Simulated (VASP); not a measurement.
# YTi (P6/mmm) in VASP: further runs

Runs on YTi. Level: PBE. Tasks: single point.

Everything below comes from runs of VASP 6.6.1. Logs are shortened: lines on timing, memory, paths and dates and some standing lists are left out, and cuts for length are marked.

## (1) The cell of the first run

Symmetry: P6/mmm, No. 191, hexagonal system. The conventional cell has a = 5.529 Å, b = 5.529 Å, c = 4.461 Å, α = 90.00°, β = 90.00°, γ = 120.00°. Within 3.6 Å of Y (site symmetry mmm) lie 6 Ti at 2.74 to 2.76 Å and 4 Y at 2.76 Å. Within 3.6 Å of Ti (site symmetry 6/mmm) lie 6 Y at 2.76 Å. Within 3.6 Å of Ti (site symmetry -6m2) lie 6 Y at 2.74 Å and 3 Ti at 3.19 Å.

## (2) Single point, PBE

INCAR

```
SYSTEM = YTi
  PREC = Accurate
  ENCUT = 550
  EDIFF = 1E-6
  ISMEAR = 0
  SIGMA = 0.1
  LREAL = .False.
  LASPH = .True.
  NELM = 300
  ALGO = All
  ISIF = 2
  LWAVE = .False.
  LCHARG = .False.
  GGA = PE
  NBANDS = 44
  GGA_COMPAT = .False.
  ISEARCH = 1
  KPAR = 4
```

KPOINTS

```
Automatic mesh
0
Gamma
  6 6 4
  0 0 0
```

POSCAR

```
YTi
1.0
    5.5287614474      0.0000000000      0.0000000000
   -2.7643807237      4.7880478649      0.0000000000
    0.0000000000      0.0000000000      4.4607052587
Y Ti
3 3
Direct
    0.5000000000      0.0000000000      0.0000000000
    0.5000000000      0.5000000000      0.0000000000
    0.0000000000      0.5000000000      0.0000000000
    0.0000000000      0.0000000000      0.0000000000
    0.3333333333      0.6666666667      0.5000000000
    0.6666666667      0.3333333333      0.5000000000
```

Potentials or basis: VASP PAW PBE potentials, release 64 (Y_sv, Ti_sv).

Run with:

```bash
$ cat potpaw_PBE.64/Y_sv/POTCAR potpaw_PBE.64/Ti_sv/POTCAR > POTCAR
$ mpirun -np 4 vasp_std > vasp.out
```

OUTCAR:

```text
SYSTEM = YTi
   PREC = Accurate
   ENCUT = 550
   EDIFF = 1E-6
   ISMEAR = 0
   LREAL = .False.
   LASPH = .True.
   NELM = 300
   ISIF = 2
   GGA = PE

 ion  position               nearest neighbor table
   1  0.500  0.000  0.000-   5 2.74   6 2.74   5 2.74   6 2.74   2 2.76   3 2.76   2 2.76   3 2.76
                             4 2.76   4 2.76
   2  0.500  0.500  0.000-   5 2.74   6 2.74   5 2.74   6 2.74   1 2.76   4 2.76   1 2.76   4 2.76
                             3 2.76   3 2.76
   3  0.000  0.500  0.000-   5 2.74   6 2.74   5 2.74   6 2.74   1 2.76   4 2.76   4 2.76   1 2.76
                             2 2.76   2 2.76
   4  0.000  0.000  0.000-   2 2.76   3 2.76   3 2.76   2 2.76   1 2.76   1 2.76
   5  0.333  0.667  0.500-   1 2.74   1 2.74   3 2.74   3 2.74   2 2.74   2 2.74
   6  0.667  0.333  0.500-   1 2.74   1 2.74   3 2.74   3 2.74   2 2.74   2 2.74

  LATTYP: Found a hexagonal cell.
 ALAT       =     5.5287614474
 C/A-ratio  =     0.8068181818

  Lattice vectors:

 A1 = (   5.5287614474,   0.0000000000,   0.0000000000)
 A2 = (  -2.7643807237,   4.7880478649,   0.0000000000)
 A3 = (   0.0000000000,   0.0000000000,   4.4607052587)

Analysis of symmetry for initial positions (statically):
=====================================================================
 Subroutine PRICEL returns:
 Original cell was already a primitive cell.

 Routine SETGRP: Setting up the symmetry group for a
 hexagonal supercell.

 Subroutine GETGRP returns: Found 24 space group operations
 (whereof 24 operations were pure point group operations)
 out of a pool of 24 trial point group operations.

The static configuration has the point symmetry D_6h.

Analysis of symmetry for dynamics (positions and initial velocities):
=====================================================================
 Subroutine PRICEL returns:
 Original cell was already a primitive cell.

 Routine SETGRP: Setting up the symmetry group for a
 hexagonal supercell.

 Subroutine GETGRP returns: Found 24 space group operations
 (whereof 24 operations were pure point group operations)
 out of a pool of 24 trial point group operations.

The dynamic configuration has the point symmetry D_6h.

 Subroutine INISYM returns: Found 24 space group operations
 (whereof 24 operations are pure point group operations),
 and found     1 'primitive' translations

----------------------------------------------------------------------------------------

                                     Primitive cell

  volume of cell :     118.0837

  direct lattice vectors                    reciprocal lattice vectors
     5.528761447  0.000000000  0.000000000     0.180872336  0.104426692  0.000000000
    -2.764380724  4.788047865  0.000000000     0.000000000  0.208853384  0.000000000
     0.000000000  0.000000000  4.460705259     0.000000000  0.000000000  0.224179797

  length of vectors
     5.528761447  5.528761447  4.460705259     0.208853384  0.208853384  0.224179797

  position of ions in fractional coordinates (direct lattice)
     0.500000000  0.000000000  0.000000000
     0.500000000  0.500000000  0.000000000
     0.000000000  0.500000000  0.000000000
     0.000000000  0.000000000  0.000000000
     0.333333333  0.666666667  0.500000000
     0.666666667  0.333333333  0.500000000

  ion indices of the primitive-cell ions
   primitive index   ion index
                 1           1
                 2           2
                 3           3
                 4           4
                 5           5
                 6           6

----------------------------------------------------------------------------------------

 KPOINTS: Automatic mesh

Automatic generation of k-mesh.
 Grid dimensions read from file:
 generate k-points for:    6    6    4

 Generating k-lattice:

  Cartesian coordinates                     Fractional coordinates (reciprocal lattice)
     0.030145389  0.017404449  0.000000000     0.166666667  0.000000000  0.000000000
     0.000000000  0.034808897  0.000000000     0.000000000  0.166666667  0.000000000
     0.000000000  0.000000000  0.056044949     0.000000000  0.000000000  0.250000000

  Length of vectors
     0.034808897  0.034808897  0.056044949

  Shift w.r.t. Gamma in fractional coordinates (k-lattice)
     0.000000000  0.000000000  0.000000000

 Subroutine IBZKPT returns following result:
 ===========================================

 Found     21 irreducible k-points:

 Following reciprocal coordinates:
            Coordinates               Weight
  0.000000  0.000000  0.000000      1.000000
  0.166667  0.000000  0.000000      6.000000
  0.333333  0.000000  0.000000      6.000000
  0.500000  0.000000  0.000000      3.000000
  0.166667  0.166667  0.000000      6.000000
  0.333333  0.166667  0.000000     12.000000
[... 13 lines left out ...]
  0.333333  0.166667  0.500000     12.000000
  0.333333  0.333333  0.500000      2.000000
   k-points           NKPTS =     21   k-points in BZ     NKDIM =     21   number of bands    NBANDS=     44
   number of dos      NEDOS =    301   number of ions     NIONS =      6
   total plane-waves  NPLWV =  63504
   dimension x,y,z NGX =    42 NGY =   42 NGZ =   36
   dimension x,y,z NGXF=    84 NGYF=   84 NGZF=   72
   ions per type =               3   3
   NGX,Y,Z   is equivalent  to a cutoff of  12.63, 12.63, 13.42 a.u.
   NGXF,Y,Z  is equivalent  to a cutoff of  25.26, 25.26, 26.83 a.u.
 SYSTEM =  YTi
   PREC   = accura    normal or accurate (medium, high low for compatibility)
   ISTART =      0    job   : 0-new  1-cont  2-samecut
   ICHARG =      2    charge: 1-file 2-atom 10-const
   ISPIN  =      1    spin polarized calculation?
   LNONCOLLINEAR =      F non collinear calculations
   LSORBIT =      F    spin-orbit coupling
   LASPH  =      T    aspherical Exc in radial PAW
   ENCUT  =  550.0 eV  40.42 Ry    6.36 a.u.  10.57 10.57  8.53*2*pi/ulx,y,z
   NELM   =    300;   NELMIN=  2; NELMDL= -5     # of ELM steps
   EDIFF  = 0.1E-05   stopping-criterion for ELM
   LREAL  =      F    real-space projection
   EDIFFG = 0.1E-04   stopping-criterion for IOM
   NSW    =      0    number of steps for IOM
   IBRION =     -1    ionic relax: 0-MD 1-quasi-New 2-CG
   NFREE  =      0    steps in history (QN), initial steepest desc. (CG)
   ISIF   =      2    stress and relaxation
   ISYM   =      2    0-nonsym 1-usesym 2-fastsym
   POTIM  = 0.5000    time-step for ionic-motion
   TEBEG  =    0.0;   TEEND  =   0.0 temperature during run
   PSTRESS=    0.0 pullay stress
   NELECT =      69.0000    total number of electrons
   NUPDOWN=      -1.0000    fix difference up-down
   EMIN   =  10.00;   EMAX   =-10.00  energy-range for DOS
   EFERMI =   0.00;   METHOD = LEGACY
   ISMEAR =     0;   SIGMA  =   0.10  broadening in eV -4-tet -1-fermi 0-gaus
   EFERMI_NEDOS =   21; number of points for ismear=-14 and -15
   IALGO  =     58    algorithm
   IMIX   =      4    mixing-type and parameters
     AMIX     =   0.40;   BMIX     =  1.00
     AMIX_MAG =   1.60;   BMIX_MAG =  1.00
  volume/ion in A,a.u.               =      19.68       132.81
  Fermi-wavevector in a.u.,A,eV,Ry     =   1.368657  2.586386 25.486727  1.873222
  Thomas-Fermi vector in A             =   2.494602
   LORBIT       =      0    0 simple, 1 ext, 2 COOP (PROOUT), +10 PAW based schemes
   GGA     = PE    functional components
   LHFCALC =     F    Hartree Fock is set to
   AEXX    =    0.0000 exact exchange contribution
   IVDW    =     0    specifies the selected vdW correction
   LEPSILON=     F    determine dielectric tensor
   LRPA    =     F    only Hartree local field effects (RPA)
 non-spin polarized calculation
 Gauss-broadening in eV      SIGMA  =   0.10
  energy-cutoff  :      550.00
  volume of cell :      118.08
 maximum number of plane-waves:      3492
   NGX = 21   NGY = 21   NGZ = 17

 number of electron      69.0000002 magnetization

 Free energy of the ion-electron system (eV)
  ---------------------------------------------------
  ext. energy  EPLUGINS =         0.00000000
  ---------------------------------------------------
  free energy    TOTEN  =       -32.35556531 eV

  energy without entropy =      -32.30794315  energy(sigma->0) =      -32.33175423

 E-fermi :   6.1672     XC(G=0): -11.0634

 val. band max:        6.1462063052   @ k =   0.1667   0.1667   0.5000
 cond. band min:       6.2039065486   @ k =   0.5000   0.0000   0.5000
 fundamental gap:      0.0577002435
 Fermi energy:         6.1672183059

 k-point     1 :       0.0000    0.0000    0.0000
  band No.  band energies     occupation
      1     -50.6119      2.00000
      2     -50.4365      2.00000
      3     -50.4147      2.00000
      4     -35.4304      2.00000
      5     -34.8320      2.00000
      6     -34.8320      2.00000
[... 36 lines left out ...]
     43       8.2187      0.00000
     44       8.3137      0.00000

 k-point     2 :       0.1667    0.0000    0.0000
  band No.  band energies     occupation
      1     -50.6118      2.00000
      2     -50.4352      2.00000
      3     -50.4159      2.00000
      4     -35.3985      2.00000
      5     -34.8707      2.00000
      6     -34.8330      2.00000
[... 36 lines left out ...]
     43       8.0571      0.00000
     44       8.4457      0.00000

 k-point     3 :       0.3333    0.0000    0.0000
  band No.  band energies     occupation
      1     -50.6117      2.00000
      2     -50.4319      2.00000
      3     -50.4193      2.00000
      4     -35.3151      2.00000
      5     -34.9677      2.00000
      6     -34.8349      2.00000
[... 36 lines left out ...]
     43       8.2225      0.00000
     44       8.8503      0.00000

 k-point     4 :       0.5000    0.0000    0.0000
  band No.  band energies     occupation
      1     -50.6116      2.00000
      2     -50.4293      2.00000
      3     -50.4220      2.00000
      4     -35.2474      2.00000
      5     -35.0422      2.00000
      6     -34.8358      2.00000
[... 741 lines left out ...]
     43       8.1640      0.00000
     44       8.9799      0.00000

 k-point    20 :       0.3333    0.1667    0.5000
  band No.  band energies     occupation
      1     -50.6116      2.00000
      2     -50.4283      2.00000
      3     -50.4212      2.00000
      4     -35.2609      2.00000
      5     -35.0499      2.00000
      6     -34.8289      2.00000
[... 36 lines left out ...]
     43       8.2025      0.00000
     44       8.8930      0.00000

 k-point    21 :       0.3333    0.3333    0.5000
  band No.  band energies     occupation
      1     -50.6115      2.00000
      2     -50.4248      2.00000
      3     -50.4248      2.00000
      4     -35.1579      2.00000
      5     -35.1579      2.00000
      6     -34.8280      2.00000
[... 36 lines left out ...]
     43       7.8536      0.00000
     44       8.2422      0.00000

------------------------ aborting loop because EDIFF is reached ----------------------------------------

  FORCE on cell =-STRESS in cart. coord.  units (eV):
  Direction    XX          YY          ZZ          XY          YZ          ZX
  --------------------------------------------------------------------------------------
  -------------------------------------------------------------------------------------
  Total       20.8938668     20.8938668     16.0897295      0.0000000      0.0000000      0.0000000
  in kB      283.4911728    283.4911728    218.3079056      0.0000000      0.0000000      0.0000000
  external PRESSURE =     261.7634171 kB  Pullay stress =       0.0000000 kB

 VOLUME and BASIS-vectors are now :
 -----------------------------------------------------------------------------
  energy-cutoff  :      550.00
  volume of cell :      118.08
      direct lattice vectors                 reciprocal lattice vectors
     5.528761447  0.000000000  0.000000000     0.180872336  0.104426692  0.000000000
    -2.764380724  4.788047865  0.000000000     0.000000000  0.208853384  0.000000000
     0.000000000  0.000000000  4.460705259     0.000000000  0.000000000  0.224179797

 POSITION                                       TOTAL-FORCE (eV/Angst)
 -----------------------------------------------------------------------------------
      2.76438      0.00000      0.00000        -0.000000      0.000000      0.000000
      1.38219      2.39402      0.00000        -0.000000      0.000000      0.000000
     -1.38219      2.39402      0.00000        -0.000000      0.000000      0.000000
      0.00000      0.00000      0.00000        -0.000000      0.000000      0.000000
     -0.00000      3.19203      2.23035        -0.000000      0.000000      0.000000
      2.76438      1.59602      2.23035         0.000000     -0.000000     -0.000000
 -----------------------------------------------------------------------------------
    total drift:                                0.000000     -0.000000     -0.000000

  FREE ENERGIE OF THE ION-ELECTRON SYSTEM (eV)
  ---------------------------------------------------
  free  energy   TOTEN  =       -32.3555653071 eV

  energy  without entropy=      -32.3079388228  energy(sigma->0) =      -32.33175206
```

Wall time 2.7 min (4 MPI ranks of Intel Xeon Platinum 8375C at 2.90GHz (Ice Lake), shared host); peak memory 0.4 GiB.

Results:

```
Free energy            : -32.3556 eV
Pressure               : 26.2 GPa
Band gap on the k mesh : zero (an odd number of electrons rules out a gap without spin polarisation)
```

Caveat: the stress differs along the axes, from 22 to 28 GPa.

## (3) Single point, PBE

This run uses another cell than the first one, of 28.93 Å³/atom.

INCAR

```
PREC = Accurate
ENCUT = 550
EDIFF = 1E-6
ISMEAR = 0
SIGMA = 0.1
LREAL = F
LASPH = T
NELM = 300
ALGO = All
ISIF = 2
LWAVE = F
LCHARG = F
GGA = PE
NBANDS = 44
GGA_COMPAT = F
ISEARCH = 1
KPAR = 4
```

KPOINTS

```
Automatic mesh
0
Gamma
  6 6 4
```

POSCAR: that of step 2 with these lines changed.

```diff
@@ -2,5 +2,5 @@
 1.0
-    5.5287614474      0.0000000000      0.0000000000
-   -2.7643807237      4.7880478649      0.0000000000
-    0.0000000000      0.0000000000      4.4607052587
+    6.3931284507      0.0000000000      0.0000000000
+   -3.1965642254      5.5366116480      0.0000000000
+    0.0000000000      0.0000000000      4.9046334871
 Y Ti
```

Potentials or basis: VASP PAW PBE potentials, release 64 (Y_sv, Ti_sv).

Run with:

```bash
$ cat potpaw_PBE.64/Y_sv/POTCAR potpaw_PBE.64/Ti_sv/POTCAR > POTCAR
$ mpirun -np 4 vasp_std > vasp.out
```

It took 5.1 min on 4 MPI ranks of Intel Xeon Platinum 8259CL at 2.50GHz (Skylake/Cascade Lake), shared host; peak memory 0.54 GiB.

It converged, with:

```yaml
Free_energy: -35.8547 eV
Pressure: 0.1 GPa
Band_gap_on_the_k_mesh: zero (an odd number of electrons rules out a gap without spin polarisation)
```

Stress tensor (GPa, compression positive):
```
 0.20  0.00  0.00
 0.00  0.20  0.00
 0.00  0.00 -0.04
```

Levels at points of the mesh, in eV from the Fermi level:
| k point | band 32 | band 33 | band 34 | band 35 | band 36 | band 37 | band 38 | band 39 |
| --- | --- | --- | --- | --- | --- | --- | --- | --- |
| (0.00, 0.00, 0.00) | -0.47 | -0.47 | -0.35 | -0.05 | 0.12 | 0.12 | 0.55 | 0.55 |
| (0.50, 0.00, 0.00) | -0.26 | -0.18 | -0.13 | -0.07 | -0.06 | 0.04 | 0.10 | 0.45 |
| (0.00, 0.00, 0.50) | -1.05 | 0.09 | 0.09 | 0.44 | 0.44 | 0.52 | 0.61 | 0.61 |
| (0.50, 0.00, 0.50) | -0.12 | -0.10 | -0.09 | -0.02 | 0.16 | 0.27 | 0.35 | 0.54 |

(Continued in part 2 of 2.)

The gap in the log of VASP goes by the Fermi energy; the results here count the filled bands.